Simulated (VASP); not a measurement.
# Al (P6_3/mmc) in VASP: further runs, part 2 of 2

VASP 6.6.1.

### 4 Single point, PBEsol

This run uses another cell than the first one, of 16.22 Å³/atom.

File INCAR:

```
SYSTEM = Al
PREC     = Accurate       ! precision mode
ENCUT    = 500            ! plane-wave cutoff, eV
EDIFF    = 1E-6           ! SCF threshold, eV
ISMEAR   = -1             ! smearing method
SIGMA    = 0.1            ! smearing width, eV
LREAL    = .False.        ! projectors in reciprocal space
LASPH    = .True.         ! aspherical terms in the spheres
NELM     = 120            ! most SCF steps
ALGO     = Normal         ! electronic algorithm
ISIF     = 2              ! what is computed and relaxed
LWAVE    = .False.        ! write WAVECAR
LCHARG   = .True.         ! write CHGCAR
GGA      = PS             ! functional
LELF     = .True.         ! ELF
LVHAR    = .True.       
NBANDS   = 14             ! bands
GGA_COMPAT= .False.
```

File KPOINTS:

```
Automatic mesh
0
Gamma
  9 9 3
  0 0 0
```

File POSCAR:

```
Al
1.0
    2.8279179189      0.0000002888      0.0000000000
   -1.4139592095      2.4490486132      0.0000000000
    0.0000000000      0.0000000000      9.3666446083
Al
4
Direct
    0.0000000000      0.0000000000      0.0000000000
    0.3333333333      0.6666666667      0.2500000000
    0.0000000000      0.0000000000      0.5000000000
    0.6666666667      0.3333333333      0.7500000000
```

Potentials or basis: VASP PAW PBE potentials, release 64 (Al).

The run is started by

```bash
$ cat potpaw_PBE.64/Al/POTCAR > POTCAR
$ mpirun -np 1 vasp_std > vasp.out
```

OUTCAR:

```text
SYSTEM = Al
   PREC = Accurate
   ENCUT = 500
   EDIFF = 1E-6
   ISMEAR = -1
   LREAL = .False.
   LASPH = .True.
   NELM = 120
   ISIF = 2
   GGA = PS

 ion  position               nearest neighbor table
   1  0.000  0.000  0.000-   2 2.85   4 2.85   2 2.85   4 2.85   4 2.85   2 2.85
   2  0.333  0.667  0.250-   1 2.85   3 2.85   1 2.85   3 2.85   1 2.85   3 2.85
   3  0.000  0.000  0.500-   2 2.85   4 2.85   2 2.85   4 2.85   4 2.85   2 2.85
   4  0.667  0.333  0.750-   1 2.85   3 2.85   1 2.85   3 2.85   1 2.85   3 2.85

  LATTYP: Found a hexagonal cell.
 ALAT       =     2.8279179189
 C/A-ratio  =     3.3122052609

  Lattice vectors:

 A1 = (   2.8279179189,   0.0000002888,   0.0000000000)
 A2 = (  -1.4139592095,   2.4490486132,   0.0000000000)
 A3 = (   0.0000000000,   0.0000000000,   9.3666446083)

Analysis of symmetry for initial positions (statically):
=====================================================================
 Subroutine PRICEL returns:
 Original cell was already a primitive cell.

 Routine SETGRP: Setting up the symmetry group for a
 hexagonal supercell.

 Subroutine GETGRP returns: Found 24 space group operations
[... 190 lines left out ...]
     12      20.2210      0.00000
     13      20.2523      0.00000
     14      20.3517      0.00000
[... 377 lines left out ...]
      1       4.9348      2.00000
      2       5.0573      2.00000
      3       5.0573      2.00000
      4       5.3877      2.00000
      5       5.5635      2.00000
      6       5.5635      2.00000
      7       7.6223      1.97752
      8       7.6223      1.97752
      9       7.9546      1.52029
     10       9.3774      0.00000
     11       9.6629      0.00000
     12       9.6629      0.00000
     13      13.5053      0.00000
     14      13.5053      0.00000

------------------------ aborting loop because EDIFF is reached ----------------------------------------

  FORCE on cell =-STRESS in cart. coord.  units (eV):
  Direction    XX          YY          ZZ          XY          YZ          ZX
  --------------------------------------------------------------------------------------
  -------------------------------------------------------------------------------------
  Total        0.0244224      0.0244224      0.0276050      0.0000000     -0.0000000      0.0000000
  in kB        0.6031844      0.6031844      0.6817897      0.0000000     -0.0000000      0.0000000
  external PRESSURE =       0.6293862 kB  Pullay stress =       0.0000000 kB

 VOLUME and BASIS-vectors are now :
 -----------------------------------------------------------------------------
  energy-cutoff  :      500.00
  volume of cell :       64.87
      direct lattice vectors                 reciprocal lattice vectors
     2.827917919  0.000000289  0.000000000     0.353617032  0.204160937  0.000000000
    -1.413959209  2.449048613  0.000000000    -0.000000042  0.408321801  0.000000000
     0.000000000  0.000000000  9.366644608     0.000000000  0.000000000  0.106761817

 POSITION                                       TOTAL-FORCE (eV/Angst)
 -----------------------------------------------------------------------------------
      0.00000      0.00000      0.00000        -0.000000      0.000000      0.000000
     -0.00000      1.63270      2.34166         0.000000     -0.000000     -0.000000
      0.00000      0.00000      4.68332        -0.000000      0.000000      0.000000
      1.41396      0.81635      7.02498         0.000000      0.000000     -0.000000
 -----------------------------------------------------------------------------------
    total drift:                               -0.000000      0.000000      0.000000

  FREE ENERGIE OF THE ION-ELECTRON SYSTEM (eV)
  ---------------------------------------------------
  free  energy   TOTEN  =       -16.3370034267 eV

  energy  without entropy=      -16.2862762245  energy(sigma->0) =      -16.31163983
```

It took 20 s on 1 thread of Intel Xeon 8481C, shared host; peak memory 0.18 GiB.

What came out:

* Free energy: -16.3370 eV
* Pressure: 0.1 GPa
* Band gap on the k mesh: zero (bands 6 and 7 overlap by 5.09 eV)

Levels at points of the mesh, in eV from the Fermi level:
| k point | band 2 | band 3 | band 4 | band 5 | band 6 | band 7 | band 8 | band 9 |
| --- | --- | --- | --- | --- | --- | --- | --- | --- |
| (0.00, 0.00, 0.00) | -9.52 | -9.51 | -4.68 | -4.51 | 3.26 | 3.27 | 11.06 | 11.06 |

Caveat: the PAW data sets were made with another functional, which shifts forces and pressure a little.

### 5 The runs side by side

| task | cell | gap on the mesh (eV) | pressure (GPa) |
| --- | --- | --- | --- |
| single point | a = 2.741, b = 2.741, c = 9.038 Å, angles 90.0, 90.0, 120.0°, 4 atoms | none | 10.1 |
| relaxation of cell and atoms | relaxed from a = 2.827, b = 2.827, c = 9.186 Å, angles 90.0, 90.0, 120.0°, 4 atoms | none | -0.1 |
| single point | a = 2.828, b = 2.828, c = 9.367 Å, angles 90.0, 90.0, 120.0°, 4 atoms | none | 0.1 |

Alike in all rows: level PBEsol; potentials or basis VASP PAW PBE potentials, release 64 (Al); no spin polarisation; k mesh 9 × 9 × 3; cutoff (eV) 500; smearing fermi-dirac 0.1 eV.

Caveats: the PAW data sets were made with another functional, which shifts forces and pressure a little; the cell stands under pressure (at least some runs).

Absolute energies hang on the potentials; compare differences alone.
